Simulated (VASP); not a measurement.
# B6N (I4/mmm) in VASP: single point with PBE

Aim: the single point of B6N with PBE.

All numbers are computed with VASP 6.6.1; they aren't measurements. Logs are shortened: lines on timing, memory, paths and dates and some standing lists are left out, and cuts for length are marked.

## 1. The cell of the first run

The structure is tetragonal, space group I4/mmm (No. 139). Conventional cell: a = 5.674 Å, b = 5.674 Å, c = 4.243 Å, α = 90.00°, β = 90.00°, γ = 90.00°. Within 1.8 Å of B (site symmetry 4mm) lie 1 N at 1.37 Å and 1 B at 1.51 Å. B (site symmetry m2m) has 1 B at 1.57 Å and 1 N at 2.05 Å within 2.1 Å. N (site symmetry 4/mmm) has 2 B at 1.37 Å within 1.8 Å.

The cell was built from a structure type or drawn by symmetry, and may not be a known phase.

## 2. Single point, PBE

The input, INCAR:

```
PREC = Accurate
ENCUT = 600
EDIFF = 1E-6
ISMEAR = 0
SIGMA = 0.2
LREAL = F
LASPH = T
NELM = 120
ALGO = Normal
ISIF = 2
LWAVE = F
LCHARG = T
GGA = PE
LELF = T
LVHAR = T
NBANDS = 20
GGA_COMPAT = F
```

The input, KPOINTS:

```
Automatic mesh
0
Gamma
  4 4 4
```

The input, POSCAR:

```
B6N
1.0
   -2.8369914373      2.8369914373      2.1214515353
    2.8369914373     -2.8369914373      2.1214515353
    2.8369914373      2.8369914373     -2.1214515353
B N
6 1
Direct
    0.6775098409      0.6775098409      0.0000000000
    0.3224901591      0.3224901591      0.0000000000
    0.6384462121      0.0000000000      0.6384462121
    0.3615537879      0.0000000000      0.3615537879
    0.0000000000      0.6384462121      0.6384462121
    0.0000000000      0.3615537879      0.3615537879
    0.0000000000      0.0000000000      0.0000000000
```

Potentials or basis: VASP PAW PBE potentials, release 64 (B, N).

Started as:

```sh
$ cat potpaw_PBE.64/B/POTCAR potpaw_PBE.64/N/POTCAR > POTCAR
$ mpirun -np 1 vasp_std > vasp.out
```

OUTCAR:

```text
PREC = Accurate
   ENCUT = 600
   EDIFF = 1E-6
   ISMEAR = 0
   LREAL = F
   LASPH = T
   NELM = 120
   ISIF = 2
   GGA = PE

 ion  position               nearest neighbor table
   1  0.678  0.678  0.000-   7 1.37   2 1.51
   2  0.322  0.322  0.000-   7 1.37   1 1.51
   3  0.638  0.000  0.638-   4 1.57
   4  0.362  0.000  0.362-   3 1.57
   5  0.000  0.638  0.638-   6 1.57
   6  0.000  0.362  0.362-   5 1.57
   7  0.000  0.000  0.000-   1 1.37   2 1.37

  LATTYP: Found a body centered tetragonal cell.
 ALAT       =     5.6739828746
 C/A-ratio  =     0.7477821425

  Lattice vectors:

 A1 = (  -2.8369914373,   2.8369914373,   2.1214515353)
 A2 = (   2.8369914373,  -2.8369914373,   2.1214515353)
 A3 = (   2.8369914373,   2.8369914373,  -2.1214515353)

Analysis of symmetry for initial positions (statically):
=====================================================================
 Subroutine PRICEL returns:
 Original cell was already a primitive cell.

 Routine SETGRP: Setting up the symmetry group for a
 body centered tetragonal supercell.

 Subroutine GETGRP returns: Found 16 space group operations
 (whereof 16 operations were pure point group operations)
 out of a pool of 16 trial point group operations.

The static configuration has the point symmetry D_4h.

Analysis of symmetry for dynamics (positions and initial velocities):
=====================================================================
 Subroutine PRICEL returns:
 Original cell was already a primitive cell.

 Routine SETGRP: Setting up the symmetry group for a
 body centered tetragonal supercell.

 Subroutine GETGRP returns: Found 16 space group operations
 (whereof 16 operations were pure point group operations)
 out of a pool of 16 trial point group operations.

The dynamic configuration has the point symmetry D_4h.

 Subroutine INISYM returns: Found 16 space group operations
 (whereof 16 operations are pure point group operations),
 and found     1 'primitive' translations

----------------------------------------------------------------------------------------

                                     Primitive cell

  volume of cell :      68.2982

  direct lattice vectors                    reciprocal lattice vectors
    -2.836991437  2.836991437  2.121451535     0.000000000  0.176243042  0.235687684
     2.836991437 -2.836991437  2.121451535     0.176243042  0.000000000  0.235687684
     2.836991437  2.836991437 -2.121451535     0.176243042  0.176243042  0.000000000

  length of vectors
     4.538457607  4.538457607  4.538457607     0.294296270  0.294296270  0.249245300

  position of ions in fractional coordinates (direct lattice)
     0.677509841  0.677509841  0.000000000
     0.322490159  0.322490159  0.000000000
     0.638446212  0.000000000  0.638446212
     0.361553788  0.000000000  0.361553788
     0.000000000  0.638446212  0.638446212
     0.000000000  0.361553788  0.361553788
     0.000000000  0.000000000  0.000000000

  ion indices of the primitive-cell ions
   primitive index   ion index
                 1           1
                 2           2
                 3           3
                 4           4
                 5           5
                 6           6
                 7           7

----------------------------------------------------------------------------------------

 KPOINTS: Automatic mesh

Automatic generation of k-mesh.
 Grid dimensions read from file:
 generate k-points for:    4    4    4

 Generating k-lattice:

  Cartesian coordinates                     Fractional coordinates (reciprocal lattice)
     0.000000000  0.044060760  0.058921921     0.250000000  0.000000000 -0.000000000
     0.044060760  0.000000000  0.058921921     0.000000000  0.250000000 -0.000000000
     0.044060760  0.044060760  0.000000000     0.000000000  0.000000000  0.250000000

  Length of vectors
     0.073574067  0.073574067  0.062311325

  Shift w.r.t. Gamma in fractional coordinates (k-lattice)
     0.000000000  0.000000000  0.000000000

 Subroutine IBZKPT returns following result:
 ===========================================

 Found     13 irreducible k-points:

 Following reciprocal coordinates:
            Coordinates               Weight
  0.000000  0.000000  0.000000      1.000000
  0.250000  0.000000  0.000000      8.000000
  0.500000  0.000000  0.000000      4.000000
  0.250000  0.250000  0.000000      8.000000
  0.500000  0.250000  0.000000     16.000000
 -0.250000  0.250000  0.000000      4.000000
  0.500000  0.500000  0.000000      2.000000
  0.250000  0.250000  0.250000      2.000000
 -0.250000  0.250000  0.250000      4.000000
  0.500000  0.500000  0.250000      4.000000
 -0.250000  0.500000  0.250000      8.000000
 -0.250000 -0.250000  0.250000      2.000000
  0.500000  0.500000  0.500000      1.000000
   k-points           NKPTS =     13   k-points in BZ     NKDIM =     13   number of bands    NBANDS=     20
   number of dos      NEDOS =    301   number of ions     NIONS =      7
   total plane-waves  NPLWV =  46656
   dimension x,y,z NGX =    36 NGY =   36 NGZ =   36
   dimension x,y,z NGXF=    72 NGYF=   72 NGZF=   72
   ions per type =               6   1
   NGX,Y,Z   is equivalent  to a cutoff of  13.19, 13.19, 13.19 a.u.
   NGXF,Y,Z  is equivalent  to a cutoff of  26.37, 26.37, 26.37 a.u.
 SYSTEM =  unknown system
   PREC   = accura    normal or accurate (medium, high low for compatibility)
   ISTART =      0    job   : 0-new  1-cont  2-samecut
   ICHARG =      2    charge: 1-file 2-atom 10-const
   ISPIN  =      1    spin polarized calculation?
   LNONCOLLINEAR =      F non collinear calculations
   LSORBIT =      F    spin-orbit coupling
   LASPH  =      T    aspherical Exc in radial PAW
   ENCUT  =  600.0 eV  44.10 Ry    6.64 a.u.   9.06  9.06  9.06*2*pi/ulx,y,z
   NELM   =    120;   NELMIN=  2; NELMDL= -5     # of ELM steps
   EDIFF  = 0.1E-05   stopping-criterion for ELM
   LREAL  =      F    real-space projection
   EDIFFG = 0.1E-04   stopping-criterion for IOM
   NSW    =      0    number of steps for IOM
   IBRION =     -1    ionic relax: 0-MD 1-quasi-New 2-CG
   NFREE  =      0    steps in history (QN), initial steepest desc. (CG)
   ISIF   =      2    stress and relaxation
   ISYM   =      2    0-nonsym 1-usesym 2-fastsym
   POTIM  = 0.5000    time-step for ionic-motion
   TEBEG  =    0.0;   TEEND  =   0.0 temperature during run
   PSTRESS=    0.0 pullay stress
   NELECT =      23.0000    total number of electrons
   NUPDOWN=      -1.0000    fix difference up-down
   EMIN   =  10.00;   EMAX   =-10.00  energy-range for DOS
   EFERMI =   0.00;   METHOD = LEGACY
   ISMEAR =     0;   SIGMA  =   0.20  broadening in eV -4-tet -1-fermi 0-gaus
   EFERMI_NEDOS =   21; number of points for ismear=-14 and -15
   IALGO  =     38    algorithm
   IMIX   =      4    mixing-type and parameters
     AMIX     =   0.40;   BMIX     =  1.00
     AMIX_MAG =   1.60;   BMIX_MAG =  1.00
  volume/ion in A,a.u.               =       9.76        65.84
  Fermi-wavevector in a.u.,A,eV,Ry     =   1.138976  2.152352 17.650365  1.297265
  Thomas-Fermi vector in A             =   2.275679
   LORBIT       =      0    0 simple, 1 ext, 2 COOP (PROOUT), +10 PAW based schemes
   GGA     = PE    functional components
   LHFCALC =     F    Hartree Fock is set to
   AEXX    =    0.0000 exact exchange contribution
   IVDW    =     0    specifies the selected vdW correction
   LEPSILON=     F    determine dielectric tensor
   LRPA    =     F    only Hartree local field effects (RPA)
 non-spin polarized calculation
 Gauss-broadening in eV      SIGMA  =   0.20
  energy-cutoff  :      600.00
  volume of cell :       68.30
 maximum number of plane-waves:      2296
   NGX = 19   NGY = 19   NGZ = 19

 number of electron      23.0000000 magnetization

 Free energy of the ion-electron system (eV)
  ---------------------------------------------------
  ext. energy  EPLUGINS =         0.00000000
  ---------------------------------------------------
  free energy    TOTEN  =       -35.49684811 eV

  energy without entropy =      -35.46221298  energy(sigma->0) =      -35.47953055

 E-fermi :   4.6049     XC(G=0): -10.5989

 val. band max:        4.4923893860   @ k =   0.5000   0.2500   0.0000
 cond. band min:       4.7417646819   @ k =  -0.2500   0.2500   0.2500
 fundamental gap:      0.2493752959
 Fermi energy:         4.6049093655

 k-point     1 :       0.0000    0.0000    0.0000
  band No.  band energies     occupation
      1     -15.2189      2.00000
      2      -7.0578      2.00000
      3      -6.7595      2.00000
      4      -4.0512      2.00000
      5      -4.0512      2.00000
      6      -2.9255      2.00000
[... 12 lines left out ...]
     19       8.9081      0.00000
     20      10.4352      0.00000

 k-point     2 :       0.2500    0.0000    0.0000
  band No.  band energies     occupation
      1     -15.1486      2.00000
      2      -7.4626      2.00000
      3      -6.2664      2.00000
      4      -4.0992      2.00000
      5      -3.7587      2.00000
      6      -3.0302      2.00000
[... 12 lines left out ...]
     19       8.3542      0.00000
     20      10.0140      0.00000

 k-point     3 :       0.5000    0.0000    0.0000
  band No.  band energies     occupation
      1     -15.0771      2.00000
      2      -7.5912      2.00000
      3      -5.5020      2.00000
      4      -5.1369      2.00000
      5      -4.1274      2.00000
      6      -2.9329      2.00000
[... 12 lines left out ...]
     19       9.0222      0.00000
     20      10.3661      0.00000

 k-point     4 :       0.2500    0.2500    0.0000
  band No.  band energies     occupation
      1     -15.0772      2.00000
      2      -7.5650      2.00000
      3      -5.4658      2.00000
      4      -5.3831      2.00000
      5      -3.5092      2.00000
      6      -3.3073      2.00000
[... 12 lines left out ...]
     19       9.9316      0.00000
     20      10.3192      0.00000

 k-point     5 :       0.5000    0.2500    0.0000
  band No.  band energies     occupation
      1     -15.1002      2.00000
      2      -7.3052      2.00000
      3      -6.7323      2.00000
      4      -4.2929      2.00000
      5      -3.4314      2.00000
      6      -3.2636      2.00000
[... 12 lines left out ...]
     19       9.5658      0.00000
     20       9.9864      0.00000

 k-point     6 :      -0.2500    0.2500    0.0000
  band No.  band energies     occupation
      1     -15.1709      2.00000
      2      -7.2471      2.00000
      3      -6.7970      2.00000
      4      -4.0309      2.00000
      5      -3.9218      2.00000
      6      -3.0588      2.00000
[... 12 lines left out ...]
     19       8.7657      0.00000
     20       9.0792      0.00000

 k-point     7 :       0.5000    0.5000    0.0000
  band No.  band energies     occupation
      1     -15.1215      2.00000
      2      -7.4336      2.00000
      3      -6.8335      2.00000
      4      -4.0952      2.00000
      5      -3.7804      2.00000
      6      -3.0298      2.00000
[... 12 lines left out ...]
     19       8.4835      0.00000
     20       8.6435      0.00000

 k-point     8 :       0.2500    0.2500    0.2500
  band No.  band energies     occupation
      1     -15.0721      2.00000
      2      -7.4128      2.00000
      3      -5.8151      2.00000
      4      -5.8151      2.00000
      5      -3.1414      2.00000
      6      -2.7820      2.00000
[... 12 lines left out ...]
     19       9.7731      0.00000
     20      10.1829      0.00000

 k-point     9 :      -0.2500    0.2500    0.2500
  band No.  band energies     occupation
      1     -15.1292      2.00000
      2      -7.1439      2.00000
      3      -6.8525      2.00000
      4      -4.6603      2.00000
      5      -3.6514      2.00000
      6      -3.3852      2.00000
[... 12 lines left out ...]
     19       8.6173      0.00000
     20       8.6581      0.00000

 k-point    10 :       0.5000    0.5000    0.2500
  band No.  band energies     occupation
      1     -15.0865      2.00000
      2      -7.0578      2.00000
      3      -6.9062      2.00000
      4      -4.7984      2.00000
      5      -4.0071      2.00000
      6      -3.5920      2.00000
[... 12 lines left out ...]
     19       8.8182      0.00000
     20       9.7139      0.00000

 k-point    11 :      -0.2500    0.5000    0.2500
  band No.  band energies     occupation
      1     -15.0638      2.00000
      2      -7.2931      2.00000
      3      -6.3565      2.00000
      4      -4.7411      2.00000
      5      -4.2275      2.00000
      6      -3.5076      2.00000
[... 12 lines left out ...]
     19       9.4114      0.00000
     20       9.4159      0.00000

 k-point    12 :      -0.2500   -0.2500    0.2500
  band No.  band energies     occupation
      1     -15.0826      2.00000
      2      -7.6435      2.00000
      3      -4.9475      2.00000
      4      -4.7400      2.00000
      5      -4.1980      2.00000
      6      -4.1980      2.00000
[... 12 lines left out ...]
     19      10.4074      0.00000
     20      11.0172      0.00000

 k-point    13 :       0.5000    0.5000    0.5000
  band No.  band energies     occupation
      1     -15.0508      2.00000
      2      -6.9758      2.00000
      3      -6.3515      2.00000
      4      -5.1819      2.00000
      5      -5.1819      2.00000
      6      -3.7560      2.00000
[... 12 lines left out ...]
     19       8.8791      0.00000
     20       9.6724      0.00000

------------------------ aborting loop because EDIFF is reached ----------------------------------------

  FORCE on cell =-STRESS in cart. coord.  units (eV):
  Direction    XX          YY          ZZ          XY          YZ          ZX
  --------------------------------------------------------------------------------------
  -------------------------------------------------------------------------------------
  Total        0.1504396      0.1504396     -0.3399519      0.0000000     -0.0000000      0.0000000
  in kB        3.5290979      3.5290979     -7.9747823      0.0000000     -0.0000000      0.0000000
  external PRESSURE =      -0.3055288 kB  Pullay stress =       0.0000000 kB

 VOLUME and BASIS-vectors are now :
 -----------------------------------------------------------------------------
  energy-cutoff  :      600.00
  volume of cell :       68.30
      direct lattice vectors                 reciprocal lattice vectors
    -2.836991437  2.836991437  2.121451535     0.000000000  0.176243042  0.235687684
     2.836991437 -2.836991437  2.121451535     0.176243042  0.000000000  0.235687684
     2.836991437  2.836991437 -2.121451535     0.176243042  0.176243042  0.000000000

 POSITION                                       TOTAL-FORCE (eV/Angst)
 -----------------------------------------------------------------------------------
      0.00000      0.00000      2.87461        -0.000000     -0.000000     -0.013496
      0.00000      0.00000      1.36829         0.000000      0.000000      0.013496
      0.00000      3.62253      0.00000        -0.000000      0.030252     -0.000000
      0.00000      2.05145      0.00000        -0.000000     -0.030252     -0.000000
      3.62253      0.00000      0.00000         0.030252      0.000000     -0.000000
      2.05145      0.00000      0.00000        -0.030252      0.000000     -0.000000
      0.00000      0.00000      0.00000         0.000000     -0.000000     -0.000000
 -----------------------------------------------------------------------------------
    total drift:                                0.000000      0.000000      0.000000

  FREE ENERGIE OF THE ION-ELECTRON SYSTEM (eV)
  ---------------------------------------------------
  free  energy   TOTEN  =       -35.4968481142 eV

  energy  without entropy=      -35.4622129774  energy(sigma->0) =      -35.47953055
```

Wall time 42 s (1 thread of Intel Xeon 8259CL, shared host); peak memory 0.2 GiB.

What came out:

```
Free energy            : -35.4968 eV
Pressure               : 0.0 GPa
Largest force          : 0.030 eV/Å
Band gap on the k mesh : zero (an odd number of electrons rules out a gap without spin polarisation)
```

Forces on the atoms (eV/Å):
```
B    0.000  0.000 -0.013
B    0.000  0.000  0.013
B    0.000  0.030  0.000
B    0.000 -0.030  0.000
B    0.030  0.000  0.000
B   -0.030  0.000  0.000
N    0.000  0.000  0.000
```

Stress tensor (GPa, compression positive):
```
 0.35  0.00  0.00
 0.00  0.35  0.00
 0.00  0.00 -0.80
```

Caveat: the k points lie up to 0.46 Å⁻¹ apart, too coarse for converged energies and pressures of a metal.
